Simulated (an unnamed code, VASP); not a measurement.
## YTi2F: VASP beside the unnamed code

```xyz
4
Lattice="3.3974 0.0000 0.0000 0.0000 3.3974 0.0000 0.0000 0.0000 4.8002" Properties=species:S:1:pos:R:3 pbc="T T T"
Y     0.0000    0.0000    0.0000
Ti    0.0000    0.0000    2.4001
Ti    1.6987    1.6987    0.0000
F     1.6987    1.6987    2.4001
```

Change from the starting cell: species swapped into the LaGdN2 type (P4/mmm, No. 123).

Alike in both runs: task single point; functional PBE; k mesh 6 × 6 × 4; occupations gaussian, width 0.1 eV; collinear spin.

```csv
,VASP,unnamed code
version,VASP 6.6.1,unnamed code
potentials or method,"VASP PAW PBE potentials, release 64 (Y_sv, Ti_sv, F)","scalar-relativistic, plane waves, PAW"
plane-wave cutoff (eV),600,420
valence electrons in the cell,42,42
```

```tsv
	VASP	unnamed code	unnamed code less VASP
gap on the k mesh at the Fermi level (eV)	none	none	-
net moment per atom (μB)	0.00	0.00	-0.001
```

A gap of «none» marks a metal or a gap that the smearing closes. The unnamed code's warnings: seeded moment not kept.

Time and hardware:

- unnamed code: 7.3 s of wall time on 1 thread of an Intel Xeon 6975P-C (Granite Rapids), started by `dft run input.yaml --threads 1 --pin off --max-ram 2560MiB --backend cpu --events-out ev --progress --plain --runs-dir out`.

Each time is that of a single run on a shared host, so it is rough. A run may also have computed things that aren't shown. The unnamed code was a development build. These times show the scale of the cost.
